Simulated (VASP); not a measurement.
Wanted: the native input for a VASP 6.6.1 run.

```
Task                   : single point
Functional             : revPBE
Potentials or basis    : VASP PAW PBE potentials, release 64 (N)
Cutoff                 : 520 eV
k mesh                 : 5 × 5 × 5
Occupations            : fermi-dirac, width 0.1 eV
Spin                   : no spin polarisation
Dipole correction      : no
Further INCAR settings : ALGO = Normal; EDIFF = 1e-06; NBANDS = 30
```

The structure of N lies in POSCAR:

```
N
1.0
    5.8151017200      0.0000000000      0.0000000000
    0.0000000000      5.8151017200      0.0000000000
    0.0000000000      0.0000000000      5.8151017200
N
8
Direct
    0.0458611400      0.4541388600      0.5458611400
    0.4541388600      0.5458611400      0.0458611400
    0.5458611400      0.0458611400      0.4541388600
    0.9541388600      0.9541388600      0.9541388600
    0.9360985600      0.5639014400      0.4360985600
    0.5639014400      0.4360985600      0.9360985600
    0.4360985600      0.9360985600      0.5639014400
    0.0639014400      0.0639014400      0.0639014400
```

One way to write it, as run:

INCAR

```
SYSTEM = N
PREC = Accurate ; ENCUT = 520
EDIFF = 1E-6 ; ISMEAR = -1
SIGMA = 0.1 ; LREAL = .FALSE.
LASPH = .TRUE. ; NELM = 100
ALGO = Normal ; ISIF = 2
LWAVE = .FALSE. ; LCHARG = .FALSE.
GGA = RE ; NBANDS = 30
```

KPOINTS

```
regular mesh
0
G
  5 5 5
  0 0 0
```

Potentials or basis: VASP PAW PBE potentials, release 64 (N).

Run with:

```console
$ cat potpaw_PBE.64/N/POTCAR > POTCAR
$ mpirun -np 1 vasp_std > vasp.out
```

Results of the run:

```yaml
Pressure: 2.5 GPa
Largest_force: 1.552 eV/Å
Band_gap_on_the_k_mesh: 7.51 eV (least direct gap 7.53 eV)
```

Caveat: the standard files for N, O and F lose accuracy on very short bonds; this functional lacks dispersion, which holds the molecules together, so the pressure and a relaxed volume are unreliable; the PAW data sets were made with another functional, which shifts forces and pressure a little; an odd mesh through Γ misses points on the zone boundary, where band edges can lie.

Run time: 66 s on 1 thread of Intel(R) Xeon(R) Platinum 8259CL CPU @ 2.50GHz (Skylake/Cascade Lake) (shared host), peak memory 0.32 GiB.
